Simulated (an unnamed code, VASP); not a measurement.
# One calculation of Ta3Sb, two programs

```xyz
8
Lattice="5.2003 0.0000 0.0000 0.0000 5.2003 0.0000 0.0000 0.0000 5.2003" Properties=species:S:1:pos:R:3 pbc="T T T"
Ta    1.3001    0.0000    2.6001
Ta    2.6001    3.9002    0.0000
Ta    3.9002    0.0000    2.6001
Ta    2.6001    1.3001    0.0000
Ta    0.0000    2.6001    3.9002
Ta    0.0000    2.6001    1.3001
Sb    0.0000    0.0000    0.0000
Sb    2.6001    2.6001    2.6001
```

Alike in both runs: functional LDA; k mesh 8 × 8 × 8; occupations gaussian, width 0.1 eV; no spin polarisation.

The unnamed code relaxed the structure, and its values are those at the end. VASP's run is a single point on that final structure, the one shown.

|  | VASP | unnamed code |
| --- | --- | --- |
| version | VASP 6.6.1 | unnamed code |
| potentials or method | VASP PAW LDA potentials, release 64 (Ta_pv, Sb) | scalar-relativistic, plane waves, PAW |
| plane-wave cutoff (eV) | 520 | 420 |
| valence electrons in the cell | 76 | 108 |

The unnamed code gave:

| Property | Result |
| --- | --- |
| gap on the k mesh at the Fermi level (eV) | none |
| pressure (GPa) | 0.0 |

Task: What did VASP give for the same quantities?

Result: gap on the k mesh at the Fermi level (eV): none; pressure (GPa): 1.0.

LDA's correlation is that of Perdew and Zunger in VASP and of Perdew and Wang (1992) in the unnamed code. A gap of «none» marks a metal or a gap that the smearing closes. VASP's potentials hold 76 valence electrons a cell and the unnamed code's 108, so a difference there can come from the potentials and not from the codes.

Spin-orbit coupling is off throughout.

Run times:

|  | unnamed code | VASP |
| --- | --- | --- |
| wall time | 222 s | not given |
| run on | 1 thread | 1 core |
| processor | Intel Xeon at 2.5 GHz (Skylake/Cascade Lake) | Intel Xeon 6975P-C (Granite Rapids) |
| launch command | `dft run input.yaml --threads 1 --pin off --max-ram 3072MiB --backend cpu --events-out ev --progress --plain --runs-dir out` | `mpirun -np 1 vasp_std > vasp.out` |

Each time is that of a single run on a host shared with other jobs, which can slow it. The unnamed code's time covers its whole relaxation, of 6 steps. The unnamed code was a development build. These times show the scale of the cost.
